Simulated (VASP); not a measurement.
Here is a VASP 6.6.1 calculation.

INCAR

```
PREC     = Accurate       # precision mode
ENCUT    = 500            # plane-wave cutoff, eV
EDIFF    = 1E-6           # SCF threshold, eV
ISMEAR   = 0              # smearing method
SIGMA    = 0.1            # smearing width, eV
LREAL    = False          # projectors in reciprocal space
LASPH    = True           # aspherical terms in the spheres
NELM     = 120            # most SCF steps
ALGO     = Normal         # electronic algorithm
ISIF     = 2              # what is computed and relaxed
LWAVE    = False          # write WAVECAR
LCHARG   = False          # write CHGCAR
GGA      = PE             # functional
NBANDS   = 10             # bands
GGA_COMPAT= False
```

File KPOINTS:

```
Automatic mesh
0
Gamma
  18 18 14
```

POSCAR

```
AlH2
1.0
    2.9575470387      0.0000000000      0.0000000000
   -1.4787735194      2.5613108684      0.0000000000
    0.0000000000      0.0000000000      2.8430053417
Al H
1 2
Direct
    0.0000000000      0.0000000000      0.0000000000
    0.6666666667      0.3333333333      0.5000000000
    0.3333333333      0.6666666667      0.5000000000
```

Potentials or basis: VASP PAW PBE potentials, release 64 (Al, H).

Launch:

```console
$ cat potpaw_PBE.64/Al/POTCAR potpaw_PBE.64/H/POTCAR > POTCAR
$ mpirun -np 1 vasp_std > vasp.out
```

Task: Estimate the pressure.

Result: -0.2 GPa.

Task: Predict the band gap on the k mesh.

Result: Zero (an odd number of electrons rules out a gap without spin polarisation).

Caveat: an odd number of electrons without spin polarisation forces a metal; a magnetic or distorted state may lie lower.

Time and hardware: the PBE single point behind this (3 atoms in its input) took 24 s on one MPI rank of Intel Xeon (Emerald Rapids). The host was shared with other jobs, which can slow a run.
